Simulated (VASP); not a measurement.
# Si (Imma) in VASP: single point with PBEsol

Aim: the single point of Si with PBEsol.

All numbers are computed with VASP 6.6.1; they aren't measurements. Logs are shortened: lines on timing, memory, paths and dates and some standing lists are left out, and cuts for length are marked.

## Step 1: The cell of the first run

Symmetry: Imma, No. 74, orthorhombic system. The conventional cell has a = 3.822 Å, b = 3.880 Å, c = 5.488 Å, α = 90.00°, β = 90.00°, γ = 90.00°. Within 3.1 Å of Si (site symmetry mm2) lie 4 Si at 2.36 to 2.37 Å.

## Step 2: Single point, PBEsol, non-collinear spin, zero start, spin-orbit coupling

File INCAR:

```
PREC = Accurate
ENCUT = 500
EDIFF = 1E-6
ISMEAR = 0
SIGMA = 0.01
LREAL = False
LASPH = True
NELM = 200
ALGO = Normal
ISIF = 2
LWAVE = False
LCHARG = True
MAGMOM = 0 0 0 0 0 0
LORBIT = 11
LSORBIT = True
GGA_COMPAT = False
LORBMOM = True
GGA = PS
LVHAR = True
NBANDS = 20
```

File KPOINTS:

```
Automatic mesh
0
Gamma
  10 10 10
```

File POSCAR:

```
Si
1.0
   -0.0205219991      2.7233768499      2.7438988490
    2.7233768499     -0.0205219991      2.7438988490
    2.7028548507      2.7028548507      0.0000000000
Si
2
Direct
   -0.0009549072     -0.0009549072      0.0009549072
    0.2509549072      0.2509549072      0.2490450928
```

Potentials or basis: VASP PAW PBE potentials, release 64 (Si).

Command:

```bash
$ cat potpaw_PBE.64/Si/POTCAR > POTCAR
$ mpirun -np 1 vasp_ncl > vasp.out
```

OUTCAR:

```text
PREC = Accurate
   ENCUT = 500
   EDIFF = 1E-6
   ISMEAR = 0
   LREAL = False
   LASPH = True
   NELM = 200
   ISIF = 2
   LORBIT = 11
   LSORBIT = True
   GGA = PS

 ion  position               nearest neighbor table
   1  0.999  0.999  0.001-   2 2.36   2 2.36   2 2.37   2 2.37
   2  0.251  0.251  0.249-   1 2.36   1 2.36   1 2.37   1 2.37

  LATTYP: Found a body centered orthorhombic cell.
 ALAT       =     3.8224139870
 B/A-ratio  =     1.0151854245
 C/A-ratio  =     1.4356889957

  Lattice vectors:

 A1 = (   0.0205219991,  -2.7233768499,  -2.7438988490)
 A2 = (  -0.0205219992,   2.7233768498,  -2.7438988490)
 A3 = (   2.7233768499,  -0.0205219991,   2.7438988490)

Analysis of symmetry for initial positions (statically):
=====================================================================
 Subroutine PRICEL returns:
 Original cell was already a primitive cell.

 Routine SETGRP: Setting up the symmetry group for a
 body centered orthorhombic supercell.

 Subroutine GETGRP returns: Found  8 space group operations
 (whereof  4 operations were pure point group operations)
 out of a pool of  8 trial point group operations.

The static configuration has the point symmetry C_2v.
 The point group associated with its full space group is D_2h.

Analysis of symmetry for dynamics (positions and initial velocities):
=====================================================================
 Subroutine PRICEL returns:
 Original cell was already a primitive cell.

 Routine SETGRP: Setting up the symmetry group for a
 body centered orthorhombic supercell.

 Subroutine GETGRP returns: Found  8 space group operations
 (whereof  4 operations were pure point group operations)
 out of a pool of  8 trial point group operations.

The dynamic configuration has the point symmetry C_2v.
 The point group associated with its full space group is D_2h.

Analysis of structural, dynamic, and magnetic symmetry:
=====================================================================
 Subroutine PRICEL returns:
 Original cell was already a primitive cell.

 Routine SETGRP: Setting up the symmetry group for a
 body centered orthorhombic supercell.

 Subroutine GETGRP returns: Found  8 space group operations
 (whereof  4 operations were pure point group operations)
 out of a pool of  8 trial point group operations.

The overall configuration has the point symmetry C_2v.
 The point group associated with its full space group is D_2h.

 Subroutine INISYM returns: Found  8 space group operations
 (whereof  4 operations are pure point group operations),
 and found     1 'primitive' translations

----------------------------------------------------------------------------------------

                                     Primitive cell

  volume of cell :      40.6995

  direct lattice vectors                    reciprocal lattice vectors
    -0.020521999  2.723376850  2.743898849    -0.182222461  0.182222461  0.182222461
     2.723376850 -0.020521999  2.743898849     0.182222461 -0.182222461  0.182222461
     2.702854851  2.702854851  0.000000000     0.184989586  0.184989586 -0.182222461

  length of vectors
     3.866029425  3.866029425  3.822413987     0.315618560  0.315618560  0.318821767

  position of ions in fractional coordinates (direct lattice)
     0.999045093  0.999045093  0.000954907
     0.250954907  0.250954907  0.249045093

  ion indices of the primitive-cell ions
   primitive index   ion index
                 1           1
                 2           2

----------------------------------------------------------------------------------------

 KPOINTS: Automatic mesh

Automatic generation of k-mesh.
 Grid dimensions read from file:
 generate k-points for:   10   10   10

 Generating k-lattice:

  Cartesian coordinates                     Fractional coordinates (reciprocal lattice)
    -0.018222246  0.018222246  0.018222246     0.100000000 -0.000000000  0.000000000
     0.018222246 -0.018222246  0.018222246    -0.000000000  0.100000000  0.000000000
     0.018498959  0.018498959 -0.018222246     0.000000000  0.000000000  0.100000000

  Length of vectors
     0.031561856  0.031561856  0.031882177

  Shift w.r.t. Gamma in fractional coordinates (k-lattice)
     0.000000000  0.000000000  0.000000000

 Subroutine IBZKPT returns following result:
 ===========================================

 Found    171 irreducible k-points:

 Following reciprocal coordinates:
            Coordinates               Weight
  0.000000  0.000000  0.000000      1.000000
  0.100000 -0.000000  0.000000      4.000000
  0.200000 -0.000000  0.000000      4.000000
  0.300000  0.000000  0.000000      4.000000
[... 35 lines left out ...]
   LSORBIT =      T    spin-orbit coupling
   LASPH  =      T    aspherical Exc in radial PAW
   ENCUT  =  500.0 eV  36.75 Ry    6.06 a.u.   7.05  7.05  6.97*2*pi/ulx,y,z
   NELM   =    200;   NELMIN=  2; NELMDL= -5     # of ELM steps
   EDIFF  = 0.1E-05   stopping-criterion for ELM
   LREAL  =      F    real-space projection
[... 7 lines left out ...]
   TEBEG  =    0.0;   TEEND  =   0.0 temperature during run
   PSTRESS=    0.0 pullay stress
   NELECT =       8.0000    total number of electrons
   NUPDOWN=      -1.0000    fix difference up-down
   EMIN   =  10.00;   EMAX   =-10.00  energy-range for DOS
   EFERMI =   0.00;   METHOD = LEGACY
   ISMEAR =     0;   SIGMA  =   0.01  broadening in eV -4-tet -1-fermi 0-gaus
   EFERMI_NEDOS =   21; number of points for ismear=-14 and -15
   IALGO  =     38    algorithm
   IMIX   =      4    mixing-type and parameters
     AMIX     =   0.40;   BMIX     =  1.00
     AMIX_MAG =   1.60;   BMIX_MAG =  1.00
  volume/ion in A,a.u.               =      20.35       137.33
  Fermi-wavevector in a.u.,A,eV,Ry     =   0.951865  1.798763 12.327508  0.906046
  Thomas-Fermi vector in A             =   2.080374
   LORBIT       =     11    0 simple, 1 ext, 2 COOP (PROOUT), +10 PAW based schemes
   GGA     = PS    functional components
   LHFCALC =     F    Hartree Fock is set to
   AEXX    =    0.0000 exact exchange contribution
   IVDW    =     0    specifies the selected vdW correction
   LEPSILON=     F    determine dielectric tensor
   LRPA    =     F    only Hartree local field effects (RPA)
 Gauss-broadening in eV      SIGMA  =   0.01
  energy-cutoff  :      500.00
  volume of cell :       40.70
 maximum number of plane-waves:      2096
   NGX = 15   NGY = 15   NGZ = 13

 number of electron       8.0000000 magnetization       0.0000000      0.0000000      0.0000000

 number of electron       8.0000000 magnetization       0.0000000     -0.0000000     -0.0000000

 number of electron       8.0000000 magnetization      -0.0000000      0.0000000      0.0000000

 Free energy of the ion-electron system (eV)
  ---------------------------------------------------
  ext. energy  EPLUGINS =         0.00000000
  ---------------------------------------------------
  free energy    TOTEN  =       -11.48828007 eV

  energy without entropy =      -11.48828007  energy(sigma->0) =      -11.48828007

 E-fermi :   5.8360     XC(G=0):  -9.4915

 val. band max:        5.7174215157   @ k =   0.0000   0.0000   0.0000
 cond. band min:       6.0985067401   @ k =   0.4000  -0.0000   0.4000
 fundamental gap:      0.3810852244
 Fermi energy:         5.8359801427

 k-point     1 :       0.0000    0.0000    0.0000
  band No.  band energies     occupation
      1      -6.2523      1.00000
      2      -6.2523      1.00000
      3       5.5627      1.00000
      4       5.5627      1.00000
      5       5.5998      1.00000
      6       5.5998      1.00000
[... 541 lines left out ...]
     19      16.1336      0.00000
     20      16.1336      0.00000

 [... further k-points ...]

------------------------ aborting loop because EDIFF is reached ----------------------------------------

  FORCE on cell =-STRESS in cart. coord.  units (eV):
  Direction    XX          YY          ZZ          XY          YZ          ZX
  --------------------------------------------------------------------------------------
  -------------------------------------------------------------------------------------
  Total       -0.2516715     -0.2516715     -0.4373145      0.2833896     -0.0000000     -0.0000000
  in kB       -9.9073080     -9.9073080    -17.2153366     11.1559248     -0.0000000     -0.0000000
  external PRESSURE =     -12.3433175 kB  Pullay stress =       0.0000000 kB

 VOLUME and BASIS-vectors are now :
 -----------------------------------------------------------------------------
  energy-cutoff  :      500.00
  volume of cell :       40.70
      direct lattice vectors                 reciprocal lattice vectors
    -0.020521999  2.723376850  2.743898849    -0.182222461  0.182222461  0.182222461
     2.723376850 -0.020521999  2.743898849     0.182222461 -0.182222461  0.182222461
     2.702854851  2.702854851  0.000000000     0.184989586  0.184989586 -0.182222461

 POSITION                                       TOTAL-FORCE (eV/Angst)
 -----------------------------------------------------------------------------------
      2.70285      2.70285      5.48256        -0.000000     -0.000000     -0.002252
      1.35143      1.35143      1.37719         0.000000      0.000000      0.002252
 -----------------------------------------------------------------------------------
    total drift:                                0.000000     -0.000000      0.000000

  FREE ENERGIE OF THE ION-ELECTRON SYSTEM (eV)
  ---------------------------------------------------
  free  energy   TOTEN  =       -11.4882800671 eV

  energy  without entropy=      -11.4882800671  energy(sigma->0) =      -11.48828007

 orbital moment (x)

 # of ion     p       tot
 --------------------------------
  1        -0.000  -0.000
  2         0.000   0.000
 --------------------------------
           -0.000  -0.000

 orbital moment (y)

 # of ion     p       tot
 --------------------------------
  1        -0.000  -0.000
  2         0.000   0.000
 --------------------------------
           -0.000  -0.000

 orbital moment (z)

 # of ion     p       tot
 --------------------------------
  1         0.000   0.000
  2        -0.000  -0.000
 --------------------------------
            0.000   0.000

 Spin-Orbit-Coupling matrix elements

 Ion:    1  E_soc:     -0.0003235
 l=   1
     0.0000000    -0.0000539    -0.0000540
    -0.0000539     0.0000000    -0.0000539
    -0.0000540    -0.0000539     0.0000000
 l=   2
     0.0000000     0.0000000     0.0000000     0.0000000     0.0000000
     0.0000000     0.0000000     0.0000000     0.0000000     0.0000000
     0.0000000     0.0000000     0.0000000     0.0000000     0.0000000
     0.0000000     0.0000000     0.0000000     0.0000000     0.0000000
     0.0000000     0.0000000     0.0000000     0.0000000     0.0000000
 l=   3
     0.0000000     0.0000000     0.0000000     0.0000000     0.0000000     0.0000000     0.0000000
     0.0000000     0.0000000     0.0000000     0.0000000     0.0000000     0.0000000     0.0000000
     0.0000000     0.0000000     0.0000000     0.0000000     0.0000000     0.0000000     0.0000000
     0.0000000     0.0000000     0.0000000     0.0000000     0.0000000     0.0000000     0.0000000
     0.0000000     0.0000000     0.0000000     0.0000000     0.0000000     0.0000000     0.0000000
     0.0000000     0.0000000     0.0000000     0.0000000     0.0000000     0.0000000     0.0000000
     0.0000000     0.0000000     0.0000000     0.0000000     0.0000000     0.0000000     0.0000000

 Ion:    2  E_soc:     -0.0003235
 l=   1
     0.0000000    -0.0000539    -0.0000540
    -0.0000539     0.0000000    -0.0000539
    -0.0000540    -0.0000539     0.0000000
 l=   2
     0.0000000     0.0000000     0.0000000     0.0000000     0.0000000
     0.0000000     0.0000000     0.0000000     0.0000000     0.0000000
     0.0000000     0.0000000     0.0000000     0.0000000     0.0000000
     0.0000000     0.0000000     0.0000000     0.0000000     0.0000000
     0.0000000     0.0000000     0.0000000     0.0000000     0.0000000
 l=   3
     0.0000000     0.0000000     0.0000000     0.0000000     0.0000000     0.0000000     0.0000000
     0.0000000     0.0000000     0.0000000     0.0000000     0.0000000     0.0000000     0.0000000
     0.0000000     0.0000000     0.0000000     0.0000000     0.0000000     0.0000000     0.0000000
     0.0000000     0.0000000     0.0000000     0.0000000     0.0000000     0.0000000     0.0000000
     0.0000000     0.0000000     0.0000000     0.0000000     0.0000000     0.0000000     0.0000000
     0.0000000     0.0000000     0.0000000     0.0000000     0.0000000     0.0000000     0.0000000
     0.0000000     0.0000000     0.0000000     0.0000000     0.0000000     0.0000000     0.0000000

 total charge

# of ion       s       p       d       tot
------------------------------------------
    1        0.752   0.927   0.000   1.680
    2        0.752   0.927   0.000   1.680
--------------------------------------------------
tot          1.504   1.855   0.000   3.359

 magnetization (x)

# of ion       s       p       d       tot
------------------------------------------
    1       -0.000   0.000   0.000  -0.000
    2       -0.000   0.000   0.000  -0.000
--------------------------------------------------
tot         -0.000   0.000   0.000  -0.000

 magnetization (y)

# of ion       s       p       d       tot
------------------------------------------
    1        0.000  -0.000   0.000   0.000
    2        0.000  -0.000   0.000   0.000
--------------------------------------------------
tot          0.000  -0.000   0.000   0.000

 magnetization (z)

# of ion       s       p       d       tot
------------------------------------------
    1        0.000   0.000   0.000   0.000
    2        0.000   0.000   0.000   0.000
--------------------------------------------------
tot          0.000   0.000   0.000   0.000
```

Run time: 5.8 min. Hardware: 1 thread of Oxide Virtual Turin-like, shared host; peak memory 0.31 GiB.

Results:

* Free energy: -11.4883 eV
* Pressure: -1.2 GPa
* Net moment: 0.00 μB per cell
* Valence electrons inside the program's atomic spheres: Si 1.68

Forces on the atoms (eV/Å):
```
Si   0.000  0.000 -0.002
Si   0.000  0.000  0.002
```

Moments on the atoms (μB; x, y, z):
```
Si  0.00 0.00 0.00
Si  0.00 0.00 0.00
```

Caveat: the PAW data sets were made with another functional, which shifts forces and pressure a little.
